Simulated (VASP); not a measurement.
Set up this calculation in VASP 6.6.1, as the native input.

```
Task                   : electric field gradients
Functional             : PBE
Potentials or basis    : VASP PAW PBE potentials, release 64 (Ca_sv, O)
Cutoff                 : 520 eV
k mesh                 : 12 × 12 × 12
Occupations            : fermi-dirac, width 0.05 eV
Spin                   : no spin polarisation
Dipole correction      : no
Further INCAR settings : ALGO = Normal; EDIFF = 1e-08; NBANDS = 15
```

The structure of CaO (rocksalt type) lies in POSCAR:

```
CaO
1.0
    0.0000000000      2.3663800312      2.3663800312
    2.3663800312      0.0000000000      2.3663800312
    2.3663800312      2.3663800312      0.0000000000
Ca O
1 1
Direct
    0.0000000000      0.0000000000      0.0000000000
    0.5000000000      0.5000000000      0.5000000000
```

These files were run (other wordings do the same):

INCAR

```
SYSTEM = CaO
PREC = Accurate
ENCUT = 520
EDIFF = 1E-8
ISMEAR = -1
SIGMA = 0.05
LREAL = .False.
LASPH = .True.
NELM = 100
ALGO = Normal
ISIF = 2
LWAVE = .False.
LCHARG = .False.
GGA = PE
LEFG = .True.
NBANDS = 15
```

KPOINTS

```
Automatic mesh
0
Gamma
  12 12 12
  0 0 0
```

Potentials or basis: VASP PAW PBE potentials, release 64 (Ca_sv, O).

Launch:

```sh
$ cat potpaw_PBE.64/Ca_sv/POTCAR potpaw_PBE.64/O/POTCAR > POTCAR
$ mpirun -np 1 vasp_std > vasp.out
```

It gave:

```json
{"Pressure": "8.1 GPa", "Band gap on the k mesh": "3.62 eV (least direct gap 3.98 eV)", "Largest electric field gradient by atom": "under 0.05 V/Å² on every atom"}
```

Caveat: the cell stands under pressure.

It took 68 s on 1 thread of Intel Xeon 8259CL, with other jobs on the host, peak memory 0.18 GiB.
